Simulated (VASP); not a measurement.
# AlN (Fm-3m) in VASP: single point with r2SCAN+rVV10

Aim: the single point of AlN with r2SCAN+rVV10.

Everything below comes from runs of VASP 6.6.1. Logs are shortened: lines on timing, memory, paths and dates and some standing lists are left out, and cuts for length are marked.

## Step 1: The cell of the first run

The structure is cubic, space group Fm-3m (No. 225). The conventional cell has a = 4.033 Å, b = 4.033 Å, c = 4.033 Å, α = 90.00°, β = 90.00°, γ = 90.00°. Within 2.7 Å of Al (site symmetry m-3m) lie 6 N at 2.02 Å. Within 2.7 Å of N (site symmetry m-3m) lie 6 Al at 2.02 Å.

## Step 2: Single point, r2SCAN+rVV10

Input file POSCAR:

```
AlN
1.0
    0.0000000000      2.0166036794      2.0166036794
    2.0166036794      0.0000000000      2.0166036794
    2.0166036794      2.0166036794      0.0000000000
Al N
1 1
Direct
    0.5000000000      0.5000000000      0.5000000000
    0.0000000000      0.0000000000      0.0000000000
```

Input file INCAR.step1:

```
  ALGO = Normal
  EDIFF = 1E-5
  ENCUT = 660
  GGA = PE
  GGA_COMPAT = F
  ISMEAR = 0
  LASPH = T
  LCHARG = F
  LREAL = F
  LWAVE = T
  NBANDS = 11
  NELM = 120
  PREC = Accurate
  SIGMA = 0.02
```

Input file INCAR.step2:

```
  ALGO = Normal
  BPARAM = 11.95
  CPARAM = 0.0093
  EDIFF = 1E-6
  ENCUT = 660
  GGA_COMPAT = F
  ISIF = 2
  ISMEAR = 0
  ISTART = 1
  IVDW_NL = 2
  LASPH = T
  LCHARG = F
  LMIXTAU = T
  LREAL = F
  LUSE_VDW = T
  LWAVE = F
  METAGGA = R2SCAN
  NBANDS = 11
  NELM = 120
  PREC = Accurate
  SIGMA = 0.02
```

Input file KPOINTS:

```
k-points
0
Gamma
  10 10 10
```

Potentials or basis: VASP PAW PBE potentials, release 64 (Al, N).

On the command line:

```bash
cat potpaw_PBE.64/Al/POTCAR potpaw_PBE.64/N/POTCAR > POTCAR
cp INCAR.step1 INCAR
mpirun -np 1 vasp_std > vasp.out
cp INCAR.step2 INCAR
mpirun -np 1 vasp_std > vasp.out
```

OUTCAR:

```text
BPARAM = 11.95
   EDIFF = 1E-6
   ENCUT = 660
   ISIF = 2
   ISMEAR = 0
   ISTART = 1
   IVDW_NL = 2
   LASPH = T
   LREAL = F
   METAGGA = R2SCAN
   NELM = 120
   PREC = Accurate

 ion  position               nearest neighbor table
   1  0.500  0.500  0.500-   2 2.02   2 2.02   2 2.02   2 2.02   2 2.02   2 2.02
   2  0.000  0.000  0.000-   1 2.02   1 2.02   1 2.02   1 2.02   1 2.02   1 2.02

  LATTYP: Found a face centered cubic cell.
 ALAT       =     4.0332073588

  Lattice vectors:

 A1 = (   0.0000000000,   2.0166036794,   2.0166036794)
 A2 = (   2.0166036794,   0.0000000000,   2.0166036794)
 A3 = (   2.0166036794,   2.0166036794,   0.0000000000)

Analysis of symmetry for initial positions (statically):
=====================================================================
 Subroutine PRICEL returns:
 Original cell was already a primitive cell.

 Routine SETGRP: Setting up the symmetry group for a
 face centered cubic supercell.

 Subroutine GETGRP returns: Found 48 space group operations
 (whereof 48 operations were pure point group operations)
 out of a pool of 48 trial point group operations.

The static configuration has the point symmetry O_h .

Analysis of symmetry for dynamics (positions and initial velocities):
=====================================================================
 Subroutine PRICEL returns:
 Original cell was already a primitive cell.

 Routine SETGRP: Setting up the symmetry group for a
 face centered cubic supercell.

 Subroutine GETGRP returns: Found 48 space group operations
 (whereof 48 operations were pure point group operations)
 out of a pool of 48 trial point group operations.

The dynamic configuration has the point symmetry O_h .

 Subroutine INISYM returns: Found 48 space group operations
 (whereof 48 operations are pure point group operations),
 and found     1 'primitive' translations

----------------------------------------------------------------------------------------

                                     Primitive cell

  volume of cell :      16.4018

  direct lattice vectors                    reciprocal lattice vectors
     0.000000000  2.016603679  2.016603679    -0.247941628  0.247941628  0.247941628
     2.016603679  0.000000000  2.016603679     0.247941628 -0.247941628  0.247941628
     2.016603679  2.016603679  0.000000000     0.247941628  0.247941628 -0.247941628

  length of vectors
     2.851908273  2.851908273  2.851908273     0.429447498  0.429447498  0.429447498

[... 83 lines left out ...]
   NSW    =      0    number of steps for IOM
   IBRION =     -1    ionic relax: 0-MD 1-quasi-New 2-CG
   NFREE  =      0    steps in history (QN), initial steepest desc. (CG)
   ISIF   =      2    stress and relaxation
   ISYM   =      2    0-nonsym 1-usesym 2-fastsym
   POTIM  = 0.5000    time-step for ionic-motion
   TEBEG  =    0.0;   TEEND  =   0.0 temperature during run
   PSTRESS=    0.0 pullay stress
   NELECT =       8.0000    total number of electrons
   NUPDOWN=      -1.0000    fix difference up-down
   EMIN   =  10.00;   EMAX   =-10.00  energy-range for DOS
   EFERMI =   0.00;   METHOD = LEGACY
   ISMEAR =     0;   SIGMA  =   0.02  broadening in eV -4-tet -1-fermi 0-gaus
   EFERMI_NEDOS =   21; number of points for ismear=-14 and -15
   IALGO  =     38    algorithm
   IMIX   =      4    mixing-type and parameters
     AMIX     =   0.40;   BMIX     =  1.00
     AMIX_MAG =   1.60;   BMIX_MAG =  1.00
  volume/ion in A,a.u.               =       8.20        55.34
  Fermi-wavevector in a.u.,A,eV,Ry     =   1.288668  2.435229 22.594711  1.660664
  Thomas-Fermi vector in A             =   2.420607
   LORBIT       =      0    0 simple, 1 ext, 2 COOP (PROOUT), +10 PAW based schemes
   METAGGA = R2SCAN    functional components
   LHFCALC =     F    Hartree Fock is set to
   AEXX    =    0.0000 exact exchange contribution
   IVDW_NL    =     2    kernel type
   BPARAM     =11.9500
   IVDW    =     0    specifies the selected vdW correction
   LEPSILON=     F    determine dielectric tensor
   LRPA    =     F    only Hartree local field effects (RPA)
 non-spin polarized calculation
 Gauss-broadening in eV      SIGMA  =   0.02
  energy-cutoff  :      660.00
  volume of cell :       16.40
 maximum number of plane-waves:       643
   NGX = 11   NGY = 11   NGZ = 11

 number of electron       7.9999999 magnetization

 Free energy of the ion-electron system (eV)
  ---------------------------------------------------
  ext. energy  EPLUGINS =         0.00000000
  ---------------------------------------------------
  free energy    TOTEN  =       -18.75141135 eV

  energy without entropy =      -18.75141135  energy(sigma->0) =      -18.75141135

 E-fermi :   9.9588     XC(G=0): -12.9401

 val. band max:        9.8658136792   @ k =   0.0000   0.0000   0.0000
 cond. band min:      15.4057473096   @ k =   0.5000   0.5000   0.0000
 fundamental gap:      5.5399336304
 Fermi energy:         9.9587907337

 k-point     1 :       0.0000    0.0000    0.0000
  band No.  band energies     occupation
      1      -8.6142      2.00000
      2       9.8658      2.00000
      3       9.8658      2.00000
      4       9.8658      2.00000
      5      16.4749      0.00000
      6      22.7768      0.00000
      7      22.7768      0.00000
      8      22.7768      0.00000
      9      28.4869      0.00000
     10      28.4869      0.00000
     11      28.5665      0.00000
[... 309 lines left out ...]
 k-point    24 :       0.4000    0.3000    0.0000
  band No.  band energies     occupation
      1      -5.5604      2.00000
      2       3.8024      2.00000
      3       6.9681      2.00000
      4       7.4823      2.00000
      5      16.8616      0.00000
      6      17.5949      0.00000
      7      23.2816      0.00000
      8      26.7584      0.00000
      9      27.6436      0.00000
     10      32.8199      0.00000
     11      36.2857      0.00000

 [... further k-points ...]
[... 5 lines left out ...]
  --------------------------------------------------------------------------------------
  -------------------------------------------------------------------------------------
  Total       -0.0646101     -0.0646101     -0.0646101      0.0000000     -0.0000000      0.0000000
  in kB       -6.3113088     -6.3113088     -6.3113088      0.0000000     -0.0000000      0.0000000
  external PRESSURE =      -6.3113088 kB  Pullay stress =       0.0000000 kB

 VOLUME and BASIS-vectors are now :
 -----------------------------------------------------------------------------
  energy-cutoff  :      660.00
  volume of cell :       16.40
      direct lattice vectors                 reciprocal lattice vectors
     0.000000000  2.016603679  2.016603679    -0.247941628  0.247941628  0.247941628
     2.016603679  0.000000000  2.016603679     0.247941628 -0.247941628  0.247941628
     2.016603679  2.016603679  0.000000000     0.247941628  0.247941628 -0.247941628

 POSITION                                       TOTAL-FORCE (eV/Angst)
 -----------------------------------------------------------------------------------
      2.01660      2.01660      2.01660        -0.000000      0.000000      0.000000
      0.00000      0.00000      0.00000         0.000000     -0.000000     -0.000000
 -----------------------------------------------------------------------------------
    total drift:                                0.000000     -0.000000     -0.000000

  FREE ENERGIE OF THE ION-ELECTRON SYSTEM (eV)
  ---------------------------------------------------
  free  energy   TOTEN  =       -18.7514113546 eV

  energy  without entropy=      -18.7514113546  energy(sigma->0) =      -18.75141135
```

OUTCAR.step1:

```text
EDIFF = 1E-5
   ENCUT = 660
   GGA = PE
   ISMEAR = 0
   LASPH = T
[... 556 lines left out ...]
 -----------------------------------------------------------------------------------
      2.01660      2.01660      2.01660         0.000000     -0.000000      0.000000
      0.00000      0.00000      0.00000        -0.000000      0.000000     -0.000000
 -----------------------------------------------------------------------------------
    total drift:                                0.000000     -0.000000     -0.000000

  FREE ENERGIE OF THE ION-ELECTRON SYSTEM (eV)
  ---------------------------------------------------
  free  energy   TOTEN  =       -14.5400580951 eV

  energy  without entropy=      -14.5400580951  energy(sigma->0) =      -14.54005810
```

OSZICAR.step1:

```text
N       E                     dE             d eps       ncg     rms          rms(c)
DAV:   1     0.114677782480E+02    0.11468E+02   -0.46855E+03  1034   0.813E+02
DAV:   2    -0.154424942499E+02   -0.26910E+02   -0.25701E+02  1296   0.157E+02
DAV:   3    -0.162896092651E+02   -0.84712E+00   -0.84546E+00  1290   0.235E+01
DAV:   4    -0.162926700359E+02   -0.30608E-02   -0.30605E-02  1178   0.153E+00
DAV:   5    -0.162926975885E+02   -0.27553E-04   -0.27552E-04  1230   0.153E-01    0.761E+00
DAV:   6    -0.145601854013E+02    0.17325E+01   -0.74706E+00  1276   0.159E+01    0.267E+00
DAV:   7    -0.145454738490E+02    0.14712E-01   -0.18511E-01  1186   0.315E+00    0.176E+00
DAV:   8    -0.145403089229E+02    0.51649E-02   -0.15680E-02  1100   0.124E+00    0.328E-01
DAV:   9    -0.145400039449E+02    0.30498E-03   -0.12908E-03  1241   0.237E-01    0.152E-01
DAV:  10    -0.145400650513E+02   -0.61106E-04   -0.14542E-04  1156   0.874E-02    0.454E-02
DAV:  11    -0.145400580951E+02    0.69562E-05   -0.20922E-05   689   0.285E-02
   1 F= -.14540058E+02 E0= -.14540058E+02  d E =-.104770E-12
```

Run time: 54 s. Hardware: 1 thread of Intel Xeon Platinum 8488C (Sapphire Rapids), shared host; peak memory 0.21 GiB.

What came out:

- Free energy: -18.7514 eV
- Pressure: -0.6 GPa
- Band gap on the k mesh: 5.54 eV (least direct gap 6.61 eV)

Caveat: the PAW data sets were made with another functional, which shifts forces and pressure a little. A k mesh can miss the band edges.
